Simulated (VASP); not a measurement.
**InSb: relaxation of cell and atoms with PBEsol**

InSb:

```
In Sb
1.0
     0.00000    3.23910    3.23910
     3.23910    0.00000    3.23910
     3.23910    3.23910    0.00000
In Sb
1 1
Direct
  0.00000 0.00000 0.00000
  0.75000 0.75000 0.75000
```

| Item | Value |
| --- | --- |
| Program | VASP 6.6.1 |
| Task | relaxation of cell and atoms |
| Functional | PBEsol |
| Potentials or basis | VASP PAW PBE potentials, release 64 (In_d, Sb) |
| Cutoff | 600 eV |
| k mesh | 12 × 12 × 12 |
| Occupations | gaussian, width 0.1 eV |
| Spin | no spin polarisation |
| Dipole correction | no |
| Further INCAR settings | ALGO = Normal; EDIFF = 1e-06; IBRION = 2; EDIFFG = -0.005; NSW = 100; ISIF = 3 |

The relaxed volume is 34.65 Å³/atom, the relaxed cell is a = 4.611 Å, b = 4.611 Å, c = 4.611 Å, α = 60.00°, β = 60.00°, γ = 60.00° and the space group after relaxing (to 0.1 Å) is F-43m (No. 216). The energy gained by relaxing is 1.8 meV/atom. The ionic steps are 3. The pressure after relaxing is 0.0 GPa. The band gap on the k mesh is zero (filled and empty bands touch).

Step by step:
```csv
step,energy change (eV),largest force (eV/Å),pressure (GPa),volume (Å³)
1,0.0000,0.0000,0.88,67.97
2,-0.0031,0.0000,-0.31,69.81
3,-0.0036,0.0000,-0.01,69.31
```

Final structure:
```xyz
2
Lattice="0.0000 3.2603 3.2603 3.2603 0.0000 3.2603 3.2603 3.2603 0.0000" Properties=species:S:1:pos:R:3 pbc="T T T"
In    0.0000    0.0000    0.0000
Sb    4.8904    4.8904    4.8904
```

Levels at points of the mesh, in eV from the Fermi level:
| k point | band 6 | band 7 | band 8 | band 9 | band 10 | band 11 | band 12 | band 13 |
| --- | --- | --- | --- | --- | --- | --- | --- | --- |
| (0.00, 0.00, 0.00) | -10.68 | -0.43 | -0.06 | -0.06 | -0.06 | 2.88 | 2.88 | 2.88 |
| (0.50, 0.00, 0.00) | -9.36 | -5.62 | -1.04 | -1.04 | 0.38 | 3.72 | 3.72 | 5.91 |
| (0.50, 0.50, 0.00) | -8.77 | -5.92 | -2.27 | -2.27 | 1.22 | 1.24 | 7.95 | 7.95 |

Run time: 3.2 min on 1 thread of AMD EPYC 7R13 Processor (Zen 3), on a shared host, peak memory 0.26 GiB.

Caveat: semilocal functionals underestimate gaps, and a narrow one can read as zero; the PAW data sets were made with another functional, which shifts forces and pressure a little; spin-orbit coupling is left out, which moves the levels of the heavy elements. Zero-point motion and thermal expansion aren't in these numbers.
